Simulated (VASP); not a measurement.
# PtS2 in VASP: settings compared

PtS2 is run at these levels: PBE+D3(BJ), RPBE+D3(BJ); tasks: single point.

All numbers are computed with VASP 6.6.1; they aren't measurements. Logs are shortened: lines on timing, memory, paths and dates and some standing lists are left out, and cuts for length are marked.

### Step 1. The cell of the first run

The cell holds a slab with vacuum, 3 atoms: a = 3.437 Å, b = 3.437 Å, c = 32.000 Å, α = 90.00°, β = 90.00°, γ = 120.00°.

### Step 2. Single point, PBE+D3(BJ)

INCAR

```
SYSTEM = PtS2
  PREC = Accurate
  ENCUT = 400
  EDIFF = 1E-6
  ISMEAR = 0
  SIGMA = 0.1
  LREAL = .FALSE.
  LASPH = .TRUE.
  NELM = 120
  ALGO = Normal
  ISIF = 2
  LWAVE = .FALSE.
  LCHARG = .FALSE.
  LDIPOL = .TRUE.
  IDIPOL = 3
  DIPOL = 0.5 0.5 0.500
  GGA = PE
  IVDW = 12
  NBANDS = 18
  GGA_COMPAT = .FALSE.
  NELMDL = -8
```

KPOINTS

```
regular mesh
0
G
  9 9 1
  0 0 0
```

POSCAR

```
PtS2
1.0
    3.4370850333      0.0000000000      0.0000000000
   -1.7185425166      2.9766029538      0.0000000000
    0.0000000000      0.0000000000     32.0000000000
Pt S
1 2
Direct
    0.0000000000      0.0000000000      0.5000000000
    0.3333333333      0.6666666667      0.5440916359
    0.3333333333      0.6666666667      0.4559083641
```

Potentials or basis: VASP PAW PBE potentials, release 64 (Pt, S).

On the command line:

```sh
> cat potpaw_PBE.64/Pt/POTCAR potpaw_PBE.64/S/POTCAR > POTCAR
> mpirun -np 1 vasp_std > vasp.out
```

OUTCAR:

```text
SYSTEM = PtS2
   PREC = Accurate
   ENCUT = 400
   EDIFF = 1E-6
   ISMEAR = 0
   LREAL = .FALSE.
   LASPH = .TRUE.
   NELM = 120
   ISIF = 2
   GGA = PE
   IVDW = 12
   NELMDL = -8
 IVDW          = 12

 ion  position               nearest neighbor table
   1  0.000  0.000  0.500-   2 2.43   3 2.43   2 2.43   3 2.43   2 2.43   3 2.43
   2  0.333  0.667  0.544-   1 2.43   1 2.43   1 2.43
   3  0.333  0.667  0.456-   1 2.43   1 2.43   1 2.43

  LATTYP: Found a hexagonal cell.
 ALAT       =     3.4370850333
 C/A-ratio  =     9.3102148157

  Lattice vectors:

 A1 = (   3.4370850333,   0.0000000000,   0.0000000000)
 A2 = (  -1.7185425166,   2.9766029538,   0.0000000000)
 A3 = (   0.0000000000,   0.0000000000,  32.0000000000)

Analysis of symmetry for initial positions (statically):
=====================================================================
 Subroutine PRICEL returns:
 Original cell was already a primitive cell.

 Routine SETGRP: Setting up the symmetry group for a
 hexagonal supercell.

 Subroutine GETGRP returns: Found 12 space group operations
 (whereof 12 operations were pure point group operations)
 out of a pool of 24 trial point group operations.

The static configuration has the point symmetry D_3h.

Analysis of symmetry for dynamics (positions and initial velocities):
=====================================================================
 Subroutine PRICEL returns:
 Original cell was already a primitive cell.

 Routine SETGRP: Setting up the symmetry group for a
 hexagonal supercell.

 Subroutine GETGRP returns: Found 12 space group operations
 (whereof 12 operations were pure point group operations)
 out of a pool of 24 trial point group operations.

The dynamic configuration has the point symmetry D_3h.

 Subroutine INISYM returns: Found 12 space group operations
 (whereof 12 operations are pure point group operations),
 and found     1 'primitive' translations

----------------------------------------------------------------------------------------

                                     Primitive cell

  volume of cell :     327.3868

  direct lattice vectors                    reciprocal lattice vectors
     3.437085033  0.000000000  0.000000000     0.290944213  0.167976720  0.000000000
    -1.718542517  2.976602954  0.000000000     0.000000000  0.335953439  0.000000000
     0.000000000  0.000000000 32.000000000     0.000000000  0.000000000  0.031250000

  length of vectors
     3.437085033  3.437085033 32.000000000     0.335953439  0.335953439  0.031250000

  position of ions in fractional coordinates (direct lattice)
[... 77 lines left out ...]
   TEBEG  =    0.0;   TEEND  =   0.0 temperature during run
   PSTRESS=    0.0 pullay stress
   NELECT =      22.0000    total number of electrons
   NUPDOWN=      -1.0000    fix difference up-down
   EMIN   =  10.00;   EMAX   =-10.00  energy-range for DOS
   EFERMI =   0.00;   METHOD = LEGACY
   ISMEAR =     0;   SIGMA  =   0.10  broadening in eV -4-tet -1-fermi 0-gaus
   EFERMI_NEDOS =   21; number of points for ismear=-14 and -15
   IALGO  =     38    algorithm
   IMIX   =      4    mixing-type and parameters
     AMIX     =   0.40;   BMIX     =  1.00
     AMIX_MAG =   1.60;   BMIX_MAG =  1.00
  volume/ion in A,a.u.               =     109.13       736.44
  Fermi-wavevector in a.u.,A,eV,Ry     =   0.665572  1.257750  6.027200  0.442987
  Thomas-Fermi vector in A             =   1.739609
   LORBIT       =      0    0 simple, 1 ext, 2 COOP (PROOUT), +10 PAW based schemes
   GGA     = PE    functional components
   LHFCALC =     F    Hartree Fock is set to
   AEXX    =    0.0000 exact exchange contribution
   IVDW    =    12    specifies the selected vdW correction
   LEPSILON=     F    determine dielectric tensor
   LRPA    =     F    only Hartree local field effects (RPA)
 non-spin polarized calculation
 Gauss-broadening in eV      SIGMA  =   0.10
  energy-cutoff  :      400.00
  volume of cell :      327.39
 maximum number of plane-waves:      6007
 NGX is ok and might be reduce to    24
   NGX = 11   NGY = 11   NGZ =105

 dipolmoment           0.000000      0.000000      0.000000 electrons x Angstroem

 number of electron      22.0000000 magnetization

 dipolmoment           0.000000      0.000000     -0.000000 electrons x Angstroem

 Free energy of the ion-electron system (eV)
  ---------------------------------------------------
  ext. energy  EPLUGINS =         0.00000000
  ---------------------------------------------------
  free energy    TOTEN  =       -13.64416455 eV

  energy without entropy =      -13.62401342  energy(sigma->0) =      -13.63408899

 E-fermi :  -3.1489     XC(G=0):  -2.2362

 val. band max:       -3.1718559461   @ k =   0.1111   0.1111   0.0000
 cond. band min:      -3.1235311113   @ k =   0.2222   0.1111   0.0000
 fundamental gap:      0.0483248347
 Fermi energy:        -3.1489285822

 k-point     1 :       0.0000    0.0000    0.0000
  band No.  band energies     occupation
      1     -18.3505      2.00000
      2     -16.4355      2.00000
      3      -9.8761      2.00000
      4      -8.5058      2.00000
      5      -8.5058      2.00000
      6      -7.7959      2.00000
[... 229 lines left out ...]
      5      -8.2483      2.00000
      6      -8.2114      2.00000
[... 10 lines left out ...]
     17       5.8528      0.00000
     18       5.9696      0.00000

------------------------ aborting loop because EDIFF is reached ----------------------------------------

 vacuum level on the upper side and lower side of the slab       (xc-potential included)        -0.006        -0.006

 Edisp (eV)   -0.84910

 E8    (eV) :    -0.3644

  FORCE on cell =-STRESS in cart. coord.  units (eV):
  Direction    XX          YY          ZZ          XY          YZ          ZX
  --------------------------------------------------------------------------------------
  -------------------------------------------------------------------------------------
  Total      -0.11409    -0.11409    -0.12573    -0.00000    -0.00000     0.00000
  in kB      -0.55834    -0.55834    -0.61529    -0.00000    -0.00000     0.00000
  external pressure =       -0.58 kB  Pullay stress =        0.00 kB

 VOLUME and BASIS-vectors are now :
 -----------------------------------------------------------------------------
  energy-cutoff  :      400.00
  volume of cell :      327.39
      direct lattice vectors                 reciprocal lattice vectors
     3.437085033  0.000000000  0.000000000     0.290944213  0.167976720  0.000000000
    -1.718542517  2.976602954  0.000000000     0.000000000  0.335953439  0.000000000
     0.000000000  0.000000000 32.000000000     0.000000000  0.000000000  0.031250000

 POSITION                                       TOTAL-FORCE (eV/Angst)
 -----------------------------------------------------------------------------------
      0.00000      0.00000     16.00000         0.000000      0.000000      0.000000
     -0.00000      1.98440     17.41093        -0.000000      0.000000     -0.042848
     -0.00000      1.98440     14.58907        -0.000000      0.000000      0.042848
 -----------------------------------------------------------------------------------
    total drift:                                0.000000     -0.000000     -0.000000

  FREE ENERGIE OF THE ION-ELECTRON SYSTEM (eV)
  ---------------------------------------------------
  free  energy   TOTEN  =       -14.4932614129 eV

  energy  without entropy=      -14.4731102867  energy(sigma->0) =      -14.48318585

 vacuum level on the upper side and lower side of the slab         2.036         2.036
```

Wall time 1.7 min (1 thread of Intel Xeon 8259CL, shared host); peak memory 0.34 GiB.

What came out:

- Free energy: -14.4933 eV
- Largest force: 0.043 eV/Å
- Band gap on the k mesh: zero (bands 11 and 12 overlap by 0.42 eV)
- Dispersion energy per atom: -0.283 eV

Forces on the atoms (eV/Å):
```
Pt   0.000  0.000  0.000
S    0.000  0.000 -0.043
S    0.000  0.000  0.043
```

Caveat: spin-orbit coupling is left out, which moves the levels of the heavy elements.

### Step 3. Single point, RPBE+D3(BJ)

This run uses another cell than the first one.

INCAR

```
SYSTEM = PtS2
PREC = Accurate
ENCUT = 400
EDIFF = 1E-6
ISMEAR = 0
SIGMA = 0.1
LREAL = .FALSE.
LASPH = .TRUE.
NELM = 120
ALGO = Normal
ISIF = 2
LWAVE = .FALSE.
LCHARG = .FALSE.
LDIPOL = .TRUE.
IDIPOL = 3
DIPOL = 0.5 0.5 0.500
GGA = RP
IVDW = 12
NBANDS = 18
GGA_COMPAT = .FALSE.
NELMDL = -8
```

KPOINTS

```
Automatic mesh
0
G
  15 15 1
  0 0 0
```

POSCAR

```
PtS2
1.0
    3.4282862477      0.0000000000      0.0000000000
   -1.7141431238      2.9689829819      0.0000000000
    0.0000000000      0.0000000000     32.0000000000
Pt S
1 2
Direct
    0.0000000000      0.0000000000      0.5000000000
    0.3333333333      0.6666666667      0.5442970948
    0.3333333333      0.6666666667      0.4557029052
```

Potentials or basis: VASP PAW PBE potentials, release 64 (Pt, S).

On the command line:

```sh
> cat potpaw_PBE.64/Pt/POTCAR potpaw_PBE.64/S/POTCAR > POTCAR
> mpirun -np 1 vasp_std > vasp.out
```

Run time: 4.2 min. Hardware: 1 thread of Intel Xeon 8259CL, shared host; peak memory 0.39 GiB.

It converged, with:

- Free energy: -17.0276 eV
- Largest force: 0.662 eV/Å
- Band gap on the k mesh: zero (bands 11 and 12 overlap by 0.65 eV)
- Dispersion energy per atom: -1.528 eV

Forces in eV/Å, atoms in the order of the input:
```
Pt   0.000  0.000  0.000
S    0.000  0.000 -0.662
S    0.000  0.000  0.662
```

Levels at points of the mesh, in eV from the Fermi level:
| k point | band 9 | band 10 | band 11 | band 12 | band 13 | band 14 |
| --- | --- | --- | --- | --- | --- | --- |
| (0.00, 0.00, 0.00) | -1.82 | 0.35 | 0.35 | 0.72 | 0.72 | 3.34 |

Caveat: the dispersion term is far too large for a dense solid, which distorts pressure and volume; the PAW data sets were made with another functional, which shifts forces and pressure a little; spin-orbit coupling is left out, which moves the levels of the heavy elements.

### Step 4. Single point, PBE+D3(BJ)

INCAR

```
  PREC = Accurate
  ENCUT = 400
  EDIFF = 1E-6
  ISMEAR = 0
  SIGMA = 0.1
  LREAL = F
  LASPH = T
  NELM = 120
  ALGO = Normal
  ISIF = 2
  LWAVE = F
  LCHARG = T
  LDIPOL = T
  IDIPOL = 3
  DIPOL = 0.5 0.5 0.256
  GGA = PE
  IVDW = 12
  LELF = T
  LVHAR = T
  LVACPOTAV = T
  NBANDS = 56
  GGA_COMPAT = F
  NELMDL = -8
```

KPOINTS

```
regular mesh
0
Gamma
  6 6 1
```

POSCAR

```
PtS2
1.0
    6.8565724953     -0.0000000001      0.0000000000
   -3.4282862476      5.9379659639      0.0000000000
    0.0000000000      0.0000000000     21.1850140675
Pt S
4 8
Direct
    0.0000000000      0.0000000000      0.2557235514
    0.0000000000      0.5000000000      0.2557235514
    0.5000000000      0.0000000000      0.2557235514
    0.5000000000      0.5000000000      0.2557235514
    0.1666666667      0.3333333333      0.3226343889
    0.1666666667      0.8333333333      0.3226343889
    0.6666666667      0.3333333333      0.3226343889
    0.6666666667      0.8333333333      0.3226343889
    0.1666666667      0.3333333333      0.1888127139
    0.1666666667      0.8333333333      0.1888127139
    0.6666666667      0.3333333333      0.1888127139
    0.6666666667      0.8333333333      0.1888127139
```

On the command line:

```sh
> cat potpaw_PBE.64/Pt/POTCAR potpaw_PBE.64/S/POTCAR > POTCAR
> mpirun -np 1 vasp_std > vasp.out
```

It took 15 min on 1 thread of Intel Xeon 8259CL, shared host; peak memory 0.77 GiB.

The run converged. Its results:

- Free energy: -58.0362 eV
- Largest force: 0.061 eV/Å
- Band gap on the k mesh: zero (bands 44 and 45 overlap by 0.64 eV)
- Dispersion energy per atom: -0.284 eV

Forces on the atoms (eV/Å):
```
Pt   0.000  0.000  0.000
Pt   0.000  0.000  0.000
Pt   0.000  0.000  0.000
Pt   0.000  0.000  0.000
S    0.000  0.000 -0.061
S    0.000  0.000 -0.061
S    0.000  0.000 -0.061
S    0.000  0.000 -0.061
S    0.000  0.000  0.061
S    0.000  0.000  0.061
S    0.000  0.000  0.061
S    0.000  0.000  0.061
```

Levels at points of the mesh, in eV from the Fermi level:
| k point | band 42 | band 43 | band 44 | band 45 | band 46 | band 47 |
| --- | --- | --- | --- | --- | --- | --- |
| (0.00, 0.00, 0.00) | -1.56 | 0.35 | 0.35 | 0.73 | 0.73 | 1.09 |
| (0.50, 0.00, 0.00) | -0.56 | -0.33 | -0.33 | 0.02 | 0.02 | 0.39 |

Caveat: spin-orbit coupling is left out, which moves the levels of the heavy elements.

### Step 5. The runs side by side

```tsv
level	cell	k mesh	gap on the mesh (eV)	largest force (eV/Å)
PBE+D3(BJ)	a = 3.437, b = 3.437, c = 32.000 Å, angles 90.0, 90.0, 120.0°, 3 atoms, atomic positions A	9 × 9 × 1	none	0.04
RPBE+D3(BJ)	a = 3.428, b = 3.428, c = 32.000 Å, angles 90.0, 90.0, 120.0°, 3 atoms, atomic positions B	15 × 15 × 1	none	0.66
PBE+D3(BJ)	a = 6.857, b = 6.857, c = 21.185 Å, angles 90.0, 90.0, 120.0°, 12 atoms, atomic positions C	6 × 6 × 1	none	0.06
```

Alike in all rows: task single point; potentials or basis VASP PAW PBE potentials, release 64 (Pt, S); no spin polarisation; cutoff (eV) 400; smearing gaussian 0.1 eV.

Caveats: spin-orbit coupling is left out, which moves the levels of the heavy elements; the dispersion term is far too large for a dense solid, which distorts pressure and volume (at least some runs); the PAW data sets were made with another functional, which shifts forces and pressure a little (at least some runs).

Absolute energies hang on the potentials; compare differences alone.

The gap in the log of VASP goes by the Fermi energy; the results here count the filled bands.